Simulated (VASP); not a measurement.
# AlN in VASP: notebook, part 2 of 2

VASP 6.6.1.

### 4 Single point, PBE+D3(BJ) (layers slid over each other)

Input file INCAR:

```
SYSTEM = AlN
PREC     = Accurate       ! precision mode
ENCUT    = 520            ! plane-wave cutoff, eV
EDIFF    = 1E-6           ! SCF threshold, eV
ISMEAR   = 0              ! smearing method
SIGMA    = 0.05           ! smearing width, eV
LREAL    = .False.        ! projectors in reciprocal space
LASPH    = .True.         ! aspherical terms in the spheres
NELM     = 120            ! most SCF steps
ALGO     = Normal         ! electronic algorithm
ISIF     = 2              ! what is computed and relaxed
LWAVE    = .False.        ! write WAVECAR
LCHARG   = .True.         ! write CHGCAR
LDIPOL   = .True.       
IDIPOL   = 3            
DIPOL    = 0.5 0.5 0.365
GGA      = PE             ! functional
IVDW     = 12             ! dispersion correction
LELF     = .True.         ! ELF
LVHAR    = .True.       
LVACPOTAV= .True.       
NBANDS   = 16             ! bands
GGA_COMPAT= .False.      
NELMDL   = -8
```

Input file KPOINTS:

```
Automatic mesh
0
Gamma
  9 9 1
  0 0 0
```

Input file POSCAR:

```
AlN
1.0
    3.1210849907      0.0000000000      0.0000000000
   -1.5605424954      2.7029388893      0.0000000000
    0.0000000000      0.0000000000     17.5000000000
Al N
2 2
Direct
    0.3333333333      0.6666666667      0.2571428571
    1.1111111111     -0.1111111111      0.4725714286
    0.6666666667      0.3333333333      0.2571428571
    0.7777777778      0.2222222222      0.4725714286
```

Potentials or basis: VASP PAW PBE potentials, release 64 (Al, N).

On the command line:

```console
$ cat potpaw_PBE.64/Al/POTCAR potpaw_PBE.64/N/POTCAR > POTCAR
$ mpirun -np 1 vasp_std > vasp.out
```

OUTCAR:

```text
SYSTEM = AlN
   PREC = Accurate
   ENCUT = 520
   EDIFF = 1E-6
   ISMEAR = 0
   LREAL = .False.
   LASPH = .True.
   NELM = 120
   ISIF = 2
   GGA = PE
   IVDW = 12
   NELMDL = -8
 IVDW          = 12

 ion  position               nearest neighbor table
   1  0.333  0.667  0.257-   3 1.80   3 1.80   3 1.80
   2  0.111  0.889  0.473-   4 1.80   4 1.80   4 1.80
   3  0.667  0.333  0.257-   1 1.80   1 1.80   1 1.80
   4  0.778  0.222  0.473-   2 1.80   2 1.80   2 1.80

  LATTYP: Found a hexagonal cell.
 ALAT       =     3.1210849907
 C/A-ratio  =     5.6070244970

  Lattice vectors:

 A1 = (   3.1210849907,   0.0000000000,   0.0000000000)
 A2 = (  -1.5605424954,   2.7029388893,   0.0000000000)
 A3 = (   0.0000000000,   0.0000000000,  17.5000000000)

Analysis of symmetry for initial positions (statically):
=====================================================================
 Subroutine PRICEL returns:
 Original cell was already a primitive cell.

 Routine SETGRP: Setting up the symmetry group for a
 hexagonal supercell.

 Subroutine GETGRP returns: Found  4 space group operations
 (whereof  2 operations were pure point group operations)
 out of a pool of 24 trial point group operations.

The static configuration has the point symmetry C_1h.
 The point group associated with its full space group is C_2h.

Analysis of symmetry for dynamics (positions and initial velocities):
=====================================================================
 Subroutine PRICEL returns:
 Original cell was already a primitive cell.

 Routine SETGRP: Setting up the symmetry group for a
 hexagonal supercell.

 Subroutine GETGRP returns: Found  4 space group operations
 (whereof  2 operations were pure point group operations)
 out of a pool of 24 trial point group operations.

The dynamic configuration has the point symmetry C_1h.
 The point group associated with its full space group is C_2h.

 Subroutine INISYM returns: Found  4 space group operations
 (whereof  2 operations are pure point group operations),
 and found     1 'primitive' translations

----------------------------------------------------------------------------------------

                                     Primitive cell

  volume of cell :     147.6318

  direct lattice vectors                    reciprocal lattice vectors
     3.121084991  0.000000000  0.000000000     0.320401400  0.184983834  0.000000000
    -1.560542495  2.702938889  0.000000000     0.000000000  0.369967669  0.000000000
     0.000000000  0.000000000 17.500000000     0.000000000  0.000000000  0.057142857

  length of vectors
     3.121084991  3.121084991 17.500000000     0.369967669  0.369967669  0.057142857

  position of ions in fractional coordinates (direct lattice)
     0.333333333  0.666666667  0.257142857
     0.111111111  0.888888889  0.472571429
     0.666666667  0.333333333  0.257142857
     0.777777778  0.222222222  0.472571429

  ion indices of the primitive-cell ions
   primitive index   ion index
                 1           1
                 2           2
                 3           3
                 4           4

----------------------------------------------------------------------------------------

 KPOINTS: Automatic mesh

[... 46 lines left out ...]
 -0.222222 -0.444444  0.000000      4.000000
  0.444444  0.333333  0.000000      4.000000
   k-points           NKPTS =     25   k-points in BZ     NKDIM =     25   number of bands    NBANDS=     16
   number of dos      NEDOS =    301   number of ions     NIONS =      4
   total plane-waves  NPLWV =  80640
   dimension x,y,z NGX =    24 NGY =   24 NGZ =  140
   dimension x,y,z NGXF=    48 NGYF=   48 NGZF=  280
   ions per type =               2   2
   NGX,Y,Z   is equivalent  to a cutoff of  12.78, 12.78, 13.30 a.u.
   NGXF,Y,Z  is equivalent  to a cutoff of  25.57, 25.57, 26.60 a.u.
 SYSTEM =  AlN
   PREC   = accura    normal or accurate (medium, high low for compatibility)
   ISTART =      0    job   : 0-new  1-cont  2-samecut
   ICHARG =      2    charge: 1-file 2-atom 10-const
   ISPIN  =      1    spin polarized calculation?
   LNONCOLLINEAR =      F non collinear calculations
   LSORBIT =      F    spin-orbit coupling
   LASPH  =      T    aspherical Exc in radial PAW
   ENCUT  =  520.0 eV  38.22 Ry    6.18 a.u.   5.80  5.80 32.54*2*pi/ulx,y,z
   NELM   =    120;   NELMIN=  2; NELMDL= -8     # of ELM steps
   EDIFF  = 0.1E-05   stopping-criterion for ELM
   LREAL  =      F    real-space projection
   EDIFFG = 0.1E-04   stopping-criterion for IOM
   NSW    =      0    number of steps for IOM
   IBRION =     -1    ionic relax: 0-MD 1-quasi-New 2-CG
   NFREE  =      0    steps in history (QN), initial steepest desc. (CG)
   ISIF   =      2    stress and relaxation
   ISYM   =      2    0-nonsym 1-usesym 2-fastsym
   POTIM  = 0.5000    time-step for ionic-motion
   TEBEG  =    0.0;   TEEND  =   0.0 temperature during run
   PSTRESS=    0.0 pullay stress
   NELECT =      16.0000    total number of electrons
   NUPDOWN=      -1.0000    fix difference up-down
   EMIN   =  10.00;   EMAX   =-10.00  energy-range for DOS
   EFERMI =   0.00;   METHOD = LEGACY
   ISMEAR =     0;   SIGMA  =   0.05  broadening in eV -4-tet -1-fermi 0-gaus
   EFERMI_NEDOS =   21; number of points for ismear=-14 and -15
   IALGO  =     38    algorithm
   IMIX   =      4    mixing-type and parameters
     AMIX     =   0.40;   BMIX     =  1.00
     AMIX_MAG =   1.60;   BMIX_MAG =  1.00
  volume/ion in A,a.u.               =      36.91       249.07
  Fermi-wavevector in a.u.,A,eV,Ry     =   0.780527  1.474983  8.288984  0.609223
  Thomas-Fermi vector in A             =   1.883857
   LORBIT       =      0    0 simple, 1 ext, 2 COOP (PROOUT), +10 PAW based schemes
   GGA     = PE    functional components
   LHFCALC =     F    Hartree Fock is set to
   AEXX    =    0.0000 exact exchange contribution
   IVDW    =    12    specifies the selected vdW correction
   LEPSILON=     F    determine dielectric tensor
   LRPA    =     F    only Hartree local field effects (RPA)
 non-spin polarized calculation
 Gauss-broadening in eV      SIGMA  =   0.05
  energy-cutoff  :      520.00
  volume of cell :      147.63
 maximum number of plane-waves:      4006
   NGX = 11   NGY = 11   NGZ = 65

 dipolmoment           0.000000      0.000000      0.000055 electrons x Angstroem

 number of electron      15.9999999 magnetization

 dipolmoment           0.000000      0.000000     -0.000000 electrons x Angstroem

 Free energy of the ion-electron system (eV)
  ---------------------------------------------------
  ext. energy  EPLUGINS =         0.00000000
  ---------------------------------------------------
  free energy    TOTEN  =       -27.72964863 eV

  energy without entropy =      -27.72964863  energy(sigma->0) =      -27.72964863

 E-fermi :  -1.6686     XC(G=0):  -4.2569

 val. band max:       -1.9295512162   @ k =   0.3333   0.3333   0.0000
 cond. band min:       0.4139526784   @ k =   0.0000   0.0000   0.0000
 fundamental gap:      2.3435038946
 Fermi energy:        -1.6685762341

 k-point     1 :       0.0000    0.0000    0.0000
  band No.  band energies     occupation
      1     -15.8556      2.00000
      2     -15.7655      2.00000
      3      -4.8876      2.00000
      4      -3.8949      2.00000
      5      -2.8331      2.00000
      6      -2.8219      2.00000
[... 433 lines left out ...]
      3      -6.4538      2.00000
      4      -6.3501      2.00000
      5      -4.9374      2.00000
      6      -4.8359      2.00000
[... 8 lines left out ...]
     15       7.7873      0.00000
     16       7.9901      0.00000

 [... further k-points ...]

------------------------ aborting loop because EDIFF is reached ----------------------------------------

 Edisp (eV)   -0.51443

 E8    (eV) :    -0.2068

  FORCE on cell =-STRESS in cart. coord.  units (eV):
  Direction    XX          YY          ZZ          XY          YZ          ZX
  --------------------------------------------------------------------------------------
  -------------------------------------------------------------------------------------
  Total      -0.11482    -0.21496    -0.15563    -0.08672    -0.04634     0.08026
  in kB      -1.24603    -2.33280    -1.68897    -0.94117    -0.50289     0.87103
  external pressure =       -1.76 kB  Pullay stress =        0.00 kB

 VOLUME and BASIS-vectors are now :
 -----------------------------------------------------------------------------
  energy-cutoff  :      520.00
  volume of cell :      147.63
      direct lattice vectors                 reciprocal lattice vectors
     3.121084991  0.000000000  0.000000000     0.320401400  0.184983834  0.000000000
    -1.560542495  2.702938889  0.000000000     0.000000000  0.369967669  0.000000000
     0.000000000  0.000000000 17.500000000     0.000000000  0.000000000  0.057142857

 POSITION                                       TOTAL-FORCE (eV/Angst)
 -----------------------------------------------------------------------------------
     -0.00000      1.80196      4.50000         0.017245     -0.009956      0.080969
     -1.04036      2.40261      8.27000        -0.017245      0.009956     -0.080969
      1.56054      0.90098      4.50000        -0.038518      0.022238     -0.047775
      2.08072      0.60065      8.27000         0.038518     -0.022238      0.047775
 -----------------------------------------------------------------------------------
    total drift:                               -0.000002      0.000001     -0.000010

  FREE ENERGIE OF THE ION-ELECTRON SYSTEM (eV)
  ---------------------------------------------------
  free  energy   TOTEN  =       -28.2440793791 eV

  energy  without entropy=      -28.2440793791  energy(sigma->0) =      -28.24407938

 vacuum level on the upper side and lower side of the slab         3.231         3.231
```

Run time: 97 s. Hardware: 1 thread of Intel Xeon 8481C, shared host; peak memory 0.29 GiB.

Results:

```yaml
Free_energy: -28.2441 eV
Largest_force: 0.083 eV/Å
Band_gap_on_the_k_mesh: 2.34 eV (least direct gap 3.23 eV)
Dispersion_energy_per_atom: -0.129 eV
```

Forces in eV/Å, atoms in the order of the input:
```
Al   0.017 -0.010  0.081
Al  -0.017  0.010 -0.081
N   -0.039  0.022 -0.048
N    0.039 -0.022  0.048
```

Caveat: the cell differs from its parent crystal (layers slid over each other).

### 5 Single point, PBE+D3(BJ) (layers slid over each other)

Input file INCAR:

```
  PREC = Accurate
  ENCUT = 520
  EDIFF = 1E-6
  ISMEAR = 0
  SIGMA = 0.05
  LREAL = F
  LASPH = T
  NELM = 120
  ALGO = Normal
  ISIF = 2
  LWAVE = F
  LCHARG = T
  LDIPOL = T
  IDIPOL = 3
  DIPOL = 0.5 0.5 0.357
  GGA = PE
  IVDW = 12
  LELF = T
  LVHAR = T
  LVACPOTAV = T
  NBANDS = 16
  GGA_COMPAT = F
  NELMDL = -8
```

Input file KPOINTS:

```
regular mesh
0
Gamma
  9 9 1
```

Input file POSCAR:

```
AlN
1.0
    3.1210849907      0.0000000000      0.0000000000
   -1.5605424954      2.7029388893      0.0000000000
    0.0000000000      0.0000000000     17.5000000000
Al N
2 2
Direct
    0.3333333333      0.6666666667      0.2571428571
    0.5555555556      0.4444444444      0.4571428571
    0.6666666667      0.3333333333      0.2571428571
    0.2222222222      0.7777777778      0.4571428571
```

On the command line:

```console
$ cat potpaw_PBE.64/Al/POTCAR potpaw_PBE.64/N/POTCAR > POTCAR
$ mpirun -np 1 vasp_std > vasp.out
```

Wall time 96 s (1 thread of Intel Xeon 8481C, shared host); peak memory 0.29 GiB.

It converged, with:

```
Free energy                : -28.3544 eV
Largest force              : 0.254 eV/Å
Band gap on the k mesh     : 2.54 eV (least direct gap 3.29 eV)
Dispersion energy per atom : -0.135 eV
```

Forces on the atoms (eV/Å):
```
Al  -0.056  0.032  0.246
Al   0.056 -0.032 -0.246
N   -0.056  0.032 -0.040
N    0.056 -0.032  0.040
```

Levels at points of the mesh, in eV from the valence-band top:
```
           k point  band 4  band 5  band 6  band 7  band 8  band 9  band 10  band 11  band 12  band 13
(0.00, 0.00, 0.00)   -1.71   -0.80   -0.79   -0.78   -0.75    2.54     3.96     5.02     5.95     6.30
```

Caveat: the cell differs from its parent crystal (layers slid over each other).

### 6 Single point, PBE+D3(BJ) (layers slid over each other)

Input file INCAR:

```
PREC     = Accurate       # precision mode
ENCUT    = 520            # plane-wave cutoff, eV
EDIFF    = 1E-6           # SCF threshold, eV
ISMEAR   = 0              # smearing method
SIGMA    = 0.05           # smearing width, eV
LREAL    = F              # projectors in reciprocal space
LASPH    = T              # aspherical terms in the spheres
NELM     = 120            # most SCF steps
ALGO     = Normal         # electronic algorithm
ISIF     = 2              # what is computed and relaxed
LWAVE    = F              # write WAVECAR
LCHARG   = F              # write CHGCAR
LDIPOL   = T            
IDIPOL   = 3            
DIPOL    = 0.5 0.5 0.365
GGA      = PE             # functional
IVDW     = 12             # dispersion correction
NBANDS   = 16             # bands
GGA_COMPAT= F            
NELMDL   = -8
```

KPOINTS is that of step 5.

Input file POSCAR:

```
AlN
1.0
    3.1210849907      0.0000000000      0.0000000000
   -1.5605424954      2.7029388893      0.0000000000
    0.0000000000      0.0000000000     17.5000000000
Al N
2 2
Direct
    0.3333333333      0.6666666667      0.2571428571
    0.5555555556      0.4444444444      0.4725714286
    0.6666666667      0.3333333333      0.2571428571
    0.2222222222      0.7777777778      0.4725714286
```

Potentials or basis: VASP PAW PBE potentials, release 64 (Al, N).

On the command line:

```console
$ cat potpaw_PBE.64/Al/POTCAR potpaw_PBE.64/N/POTCAR > POTCAR
$ mpirun -np 1 vasp_std > vasp.out
```

Wall time 94 s (1 thread of Intel Xeon (Emerald Rapids), shared host); peak memory 0.28 GiB.

Results (log left out):

```
Free energy                : -28.3032 eV
Largest force              : 0.193 eV/Å
Band gap on the k mesh     : 2.53 eV (least direct gap 3.26 eV)
Dispersion energy per atom : -0.129 eV
```

Forces on the atoms (eV/Å):
```
Al  -0.030  0.017  0.189
Al   0.030 -0.017 -0.189
N   -0.030  0.017 -0.016
N    0.030 -0.017  0.016
```

Levels at points of the mesh, in eV from the valence-band top:
```csv
k point,band 5,band 6,band 7,band 8,band 9,band 10,band 11,band 12
"(0.00, 0.00, 0.00)",-0.75,-0.74,-0.74,-0.73,2.53,3.86,5.02,5.93
```

Caveat: the cell differs from its parent crystal (layers slid over each other).

### 7 Summary

```csv
cell,gap on the mesh (eV),largest force (eV/Å)
"as given, atomic positions A",2.50,0.14
"as given, atomic positions B",2.36,0.10
"as given, atomic positions C",2.34,0.08
"as given, atomic positions D",2.54,0.25
"as given, atomic positions E",2.53,0.19
```

Alike in all rows: task single point; level PBE+D3(BJ); potentials or basis VASP PAW PBE potentials, release 64 (Al, N); no spin polarisation; k mesh 9 × 9 × 1; cutoff (eV) 520; smearing gaussian 0.05 eV.

Total energies depend on the potentials used, so only differences within one code and one set of settings carry meaning.
